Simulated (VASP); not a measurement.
# Fe (P6_3/mmc) in VASP: settings compared

Aim: see how the results for Fe move with the level of theory and the settings. Levels: SVWN5, PBE. Tasks: single point.

All numbers are computed with VASP 6.6.1; they aren't measurements. Logs are shortened: lines on timing, memory, paths and dates and some standing lists are left out, and cuts for length are marked.

## Step 1: The cell of the first run

It takes space group P6_3/mmc (No. 194, hexagonal). The conventional cell has a = 2.384 Å, b = 2.384 Å, c = 3.764 Å, α = 90.00°, β = 90.00°, γ = 120.00°. Fe (site symmetry -6m2) has 12 Fe at 2.33 to 2.38 Å within 3.1 Å.

This isn't the form of Fe at room conditions, which is bcc.

## Step 2: Single point, SVWN5, collinear spin, ferromagnetic start

Input file INCAR:

```
PREC     = Accurate       # precision mode
ENCUT    = 690            # plane-wave cutoff, eV
EDIFF    = 1E-6           # SCF threshold, eV
ISMEAR   = -1             # smearing method
SIGMA    = 0.05           # smearing width, eV
LREAL    = False          # projectors in reciprocal space
LASPH    = True           # aspherical terms in the spheres
NELM     = 200            # most SCF steps
ALGO     = Normal         # electronic algorithm
ISIF     = 2              # what is computed and relaxed
LWAVE    = False          # write WAVECAR
LCHARG   = False          # write CHGCAR
ISPIN    = 2              # spin polarisation
MAGMOM   = 3 3            # initial moments
LORBIT   = 11             # projections on sites
LMAXMIX  = 4              # l up to which the mixer works
GGA      = VW             # functional
NBANDS   = 27             # bands
GGA_COMPAT= False
```

Input file KPOINTS:

```
Automatic mesh
0
Gamma
  12 12 7
```

Input file POSCAR:

```
Fe
1.0
    2.3844669570      0.0000000000      0.0000000000
   -1.1922334785      2.0650089592      0.0000000000
    0.0000000000      0.0000000000      3.7635056374
Fe
2
Direct
    0.6666666667      0.3333333333      0.7500000000
    0.3333333333      0.6666666667      0.2500000000
```

Potentials or basis: VASP PAW PBE potentials, release 64 (Fe_sv).

Run with:

```console
$ cat potpaw_PBE.64/Fe_sv/POTCAR > POTCAR
$ mpirun -np 1 vasp_std > vasp.out
```

OUTCAR:

```text
PREC = Accurate
   ENCUT = 690
   EDIFF = 1E-6
   ISMEAR = -1
   LREAL = False
   LASPH = True
   NELM = 200
   ISIF = 2
   ISPIN = 2
   LORBIT = 11
   GGA = VW

 ion  position               nearest neighbor table
   1  0.667  0.333  0.750-   2 2.33   2 2.33   2 2.33   2 2.33   2 2.33   2 2.33
   2  0.333  0.667  0.250-   1 2.33   1 2.33   1 2.33   1 2.33   1 2.33   1 2.33

  LATTYP: Found a hexagonal cell.
 ALAT       =     2.3844669570
 C/A-ratio  =     1.5783425417

  Lattice vectors:

 A1 = (   2.3844669570,   0.0000000000,   0.0000000000)
 A2 = (  -1.1922334785,   2.0650089592,   0.0000000000)
 A3 = (   0.0000000000,   0.0000000000,   3.7635056374)

Analysis of symmetry for initial positions (statically):
=====================================================================
 Subroutine PRICEL returns:
 Original cell was already a primitive cell.

 Routine SETGRP: Setting up the symmetry group for a
 hexagonal supercell.

 Subroutine GETGRP returns: Found 24 space group operations
 (whereof 12 operations were pure point group operations)
 out of a pool of 24 trial point group operations.

The static configuration has the point symmetry D_3d.
 The point group associated with its full space group is D_6h.

Analysis of symmetry for dynamics (positions and initial velocities):
=====================================================================
 Subroutine PRICEL returns:
 Original cell was already a primitive cell.

 Routine SETGRP: Setting up the symmetry group for a
 hexagonal supercell.

 Subroutine GETGRP returns: Found 24 space group operations
 (whereof 12 operations were pure point group operations)
 out of a pool of 24 trial point group operations.

The dynamic configuration has the point symmetry D_3d.
 The point group associated with its full space group is D_6h.

Analysis of structural, dynamic, and magnetic symmetry:
=====================================================================
 Subroutine PRICEL returns:
 Original cell was already a primitive cell.

 Routine SETGRP: Setting up the symmetry group for a
 hexagonal supercell.

 Subroutine GETGRP returns: Found 24 space group operations
 (whereof 12 operations were pure point group operations)
 out of a pool of 24 trial point group operations.

The overall configuration has the point symmetry D_3d.
 The point group associated with its full space group is D_6h.

[... 110 lines left out ...]
   NUPDOWN=      -1.0000    fix difference up-down
   EMIN   =  10.00;   EMAX   =-10.00  energy-range for DOS
   EFERMI =   0.00;   METHOD = LEGACY
   ISMEAR =    -1;   SIGMA  =   0.05  broadening in eV -4-tet -1-fermi 0-gaus
   EFERMI_NEDOS =   21; number of points for ismear=-14 and -15
   IALGO  =     38    algorithm
   IMIX   =      4    mixing-type and parameters
     AMIX     =   0.40;   BMIX     =  1.00
     AMIX_MAG =   1.60;   BMIX_MAG =  1.00
  volume/ion in A,a.u.               =       9.27        62.53
  Fermi-wavevector in a.u.,A,eV,Ry     =   1.964067  3.711548 52.485259  3.857558
  Thomas-Fermi vector in A             =   2.988354
   LORBIT       =     11    0 simple, 1 ext, 2 COOP (PROOUT), +10 PAW based schemes
   GGA     = VW    functional components
   LHFCALC =     F    Hartree Fock is set to
   AEXX    =    0.0000 exact exchange contribution
   IVDW    =     0    specifies the selected vdW correction
   LEPSILON=     F    determine dielectric tensor
   LRPA    =     F    only Hartree local field effects (RPA)
 spin polarized calculation
  energy-cutoff  :      690.00
  volume of cell :       18.53
 maximum number of plane-waves:       778
   NGX = 11   NGY = 11   NGZ = 17

 number of electron      32.0000012 magnetization       0.0451398

 Free energy of the ion-electron system (eV)
  ---------------------------------------------------
  ext. energy  EPLUGINS =         0.00000000
  ---------------------------------------------------
  free energy    TOTEN  =        11.21920301 eV

  energy without entropy =       11.23672474  energy(sigma->0) =       11.22796387

 E-fermi :  15.3349     XC(G=0): -15.4716

 val. band max:       15.3288578358   @ k =   0.3333   0.3333   0.2857
 cond. band min:      15.3417991799   @ k =   0.4167   0.0833   0.4286
 fundamental gap:      0.0129413441
 Fermi energy:        15.3349125433

 spin component 1

 k-point     1 :       0.0000    0.0000    0.0000
  band No.  band energies     occupation
      1     -71.3749      1.00000
      2     -71.1670      1.00000
      3     -38.2174      1.00000
      4     -37.4546      1.00000
      5     -37.4546      1.00000
      6     -37.3201      1.00000
[... 709 lines left out ...]
     26      39.8760      0.00000
     27      42.3482      0.00000

 [... further k-points ...]

 spin component 2

 k-point     1 :       0.0000    0.0000    0.0000
  band No.  band energies     occupation
      1     -71.3130      1.00000
      2     -71.1045      1.00000
      3     -38.1529      1.00000
      4     -37.3857      1.00000
      5     -37.3857      1.00000
      6     -37.2507      1.00000
[... 709 lines left out ...]
     26      39.8866      0.00000
     27      42.3756      0.00000

 [... further k-points ...]
[... 5 lines left out ...]
  --------------------------------------------------------------------------------------
  -------------------------------------------------------------------------------------
  Total        0.9361630      0.9361630      1.2034976     -0.0000000      0.0000000     -0.0000000
  in kB       80.9387042     80.9387042    104.0518933     -0.0000000      0.0000000     -0.0000000
  external PRESSURE =      88.6431006 kB  Pullay stress =       0.0000000 kB

 VOLUME and BASIS-vectors are now :
 -----------------------------------------------------------------------------
  energy-cutoff  :      690.00
  volume of cell :       18.53
      direct lattice vectors                 reciprocal lattice vectors
     2.384466957  0.000000000  0.000000000     0.419380943  0.242129700  0.000000000
    -1.192233478  2.065008959  0.000000000     0.000000000  0.484259400  0.000000000
     0.000000000  0.000000000  3.763505637     0.000000000  0.000000000  0.265709712

 POSITION                                       TOTAL-FORCE (eV/Angst)
 -----------------------------------------------------------------------------------
      1.19223      0.68834      2.82263        -0.000000     -0.000000      0.000000
     -0.00000      1.37667      0.94088         0.000000      0.000000      0.000000
 -----------------------------------------------------------------------------------
    total drift:                               -0.000000      0.000000     -0.000000

  FREE ENERGIE OF THE ION-ELECTRON SYSTEM (eV)
  ---------------------------------------------------
  free  energy   TOTEN  =        11.2192030084 eV

  energy  without entropy=       11.2367247406  energy(sigma->0) =       11.22796387

 total charge

# of ion       s       p       d       tot
------------------------------------------
    1        2.228   6.069   5.595  13.892
    2        2.228   6.069   5.595  13.892
--------------------------------------------------
tot          4.456  12.137  11.190  27.784

 magnetization (x)

# of ion       s       p       d       tot
------------------------------------------
    1       -0.000  -0.000   0.023   0.023
    2       -0.000  -0.000   0.023   0.023
--------------------------------------------------
tot         -0.000  -0.001   0.046   0.045
```

OSZICAR:

```text
N       E                     dE             d eps       ncg     rms          rms(c)
DAV:   1     0.760274063034E+03    0.76027E+03   -0.22585E+04  8323   0.251E+03
DAV:   2     0.586993348577E+02   -0.70157E+03   -0.67414E+03  8217   0.744E+02
DAV:   3     0.113373568290E+02   -0.47362E+02   -0.46250E+02  9023   0.248E+02
DAV:   4     0.100209272034E+02   -0.13164E+01   -0.13156E+01  9609   0.487E+01
DAV:   5     0.996371072652E+01   -0.57216E-01   -0.57214E-01  9806   0.105E+01    0.296E+01
DAV:   6     0.111880041165E+02    0.12243E+01   -0.10977E+01  8672   0.721E+01    0.886E+00
DAV:   7     0.112316478148E+02    0.43644E-01   -0.14557E+00  9152   0.254E+01    0.474E+00
DAV:   8     0.112139489082E+02   -0.17699E-01   -0.41627E-02 11308   0.291E+00    0.138E+00
DAV:   9     0.112166406901E+02    0.26918E-02   -0.70770E-03 10584   0.118E+00    0.643E-01
DAV:  10     0.112190839883E+02    0.24433E-02   -0.32515E-03  8870   0.115E+00    0.188E-01
DAV:  11     0.112191196518E+02    0.35664E-04   -0.13616E-04 12310   0.189E-01    0.480E-02
DAV:  12     0.112192907763E+02    0.17112E-03   -0.17918E-05  9046   0.786E-02    0.232E-02
DAV:  13     0.112192252964E+02   -0.65480E-04   -0.76632E-07  5753   0.136E-02    0.943E-03
DAV:  14     0.112192038846E+02   -0.21412E-04   -0.50505E-07  4851   0.156E-02    0.202E-03
DAV:  15     0.112192030084E+02   -0.87619E-06   -0.52880E-08  4740   0.380E-03
   1 F= 0.11219203E+02 E0= 0.11227964E+02  d E =-.175217E-01  mag=     0.0451
```

stdout:

```text
POSCAR found type information on POSCAR Fe
 POSCAR found :  1 types and       2 ions
 scaLAPACK will be used
 -----------------------------------------------------------------------------
|                                                                             |
|                                                                             |
|     You enforced a specific xc type in the INCAR file but a different       |
|     I HOPE YOU KNOW WHAT YOU ARE DOING!                                     |
|                                                                             |
 -----------------------------------------------------------------------------

 LDA part: xc-table for (Slater(with rela. corr.)+VWN5), standard interpolation
 POSCAR, INCAR and KPOINTS ok, starting setup
 FFT: planning ... GRIDC
 FFT: planning ... GRID_SOFT
 FFT: planning ... GRID
 WAVECAR not read
 entering main loop
```

Wall time 61 s (1 thread of AMD EPYC 7R43 (Zen 3), shared host); peak memory 0.15 GiB.

Results:

- Free energy: 11.2192 eV
- Pressure: 8.9 GPa
- Net moment: 0.05 μB per cell
- Site moments: Fe +0.02 μB
- Valence electrons inside the program's atomic spheres: Fe 13.89

Levels at points of the mesh, in eV from the Fermi level:
Spin up:
```tsv
k point	band 14	band 15	band 16	band 17	band 18	band 19
(0.00, 0.00, 0.00)	-1.42	-1.42	-1.03	-1.03	0.56	0.79
(0.50, 0.00, 0.00)	-1.78	-1.26	0.91	1.17	1.23	3.00
```
Spin down:
```csv
k point,band 14,band 15,band 16,band 17,band 18,band 19
"(0.00, 0.00, 0.00)",-1.38,-1.38,-0.99,-0.99,0.57,0.83
"(0.50, 0.00, 0.00)",-1.75,-1.23,0.95,1.22,1.28,3.04
```

Caveat: the cell stands under pressure; the moments typed at the start vanished in this run; the PAW data sets were made with another functional, which shifts forces and pressure a little.

## Step 3: Single point, PBE, collinear spin, ferromagnetic start

This run uses another cell than the first one, of 9.86 Å³/atom.

Input file INCAR:

```
  PREC = Accurate
  ENCUT = 690
  EDIFF = 1E-6
  ISMEAR = -1
  SIGMA = 0.05
  LREAL = False
  LASPH = True
  NELM = 200
  ALGO = Normal
  ISIF = 2
  LWAVE = False
  LCHARG = False
  ISPIN = 2
  MAGMOM = 4.5 4.5
  LORBIT = 11
  NUPDOWN = 9.0
  LMAXMIX = 4
  GGA = PE
  NBANDS = 27
  GGA_COMPAT = False
```

Input file KPOINTS:

```
Automatic mesh
0
Gamma
  10 10 6
```

Input file POSCAR:

```
Fe
1.0
    2.4341575853      0.0000000000      0.0000000000
   -1.2170787927      2.1080423057      0.0000000000
    0.0000000000      0.0000000000      3.8419344700
Fe
2
Direct
    0.6666666667      0.3333333333      0.7500000000
    0.3333333333      0.6666666667      0.2500000000
```

Potentials or basis: VASP PAW PBE potentials, release 64 (Fe_sv).

Run with:

```console
$ cat potpaw_PBE.64/Fe_sv/POTCAR > POTCAR
$ mpirun -np 1 vasp_std > vasp.out
```

Wall time 2 min (1 thread of Intel Xeon Platinum 8259CL at 2.50GHz (Skylake/Cascade Lake), shared host); peak memory 0.2 GiB.

Results (log left out):

```yaml
Free_energy: -5.8893 eV
Pressure: 191.8 GPa
Net_moment: 9.00 μB per cell
Site_moments: Fe +3.77 μB
Valence_electrons_inside_the_program's_atomic_spheres: Fe 13.74
```

Stress tensor (GPa, compression positive):
```
188.63   0.00   0.00
  0.00 188.63   0.00
  0.00   0.00 198.15
```

Caveat: the stress differs along the axes, from 189 to 198 GPa; the total moment is fixed, so each spin has its own Fermi level and the state may be an excited one.
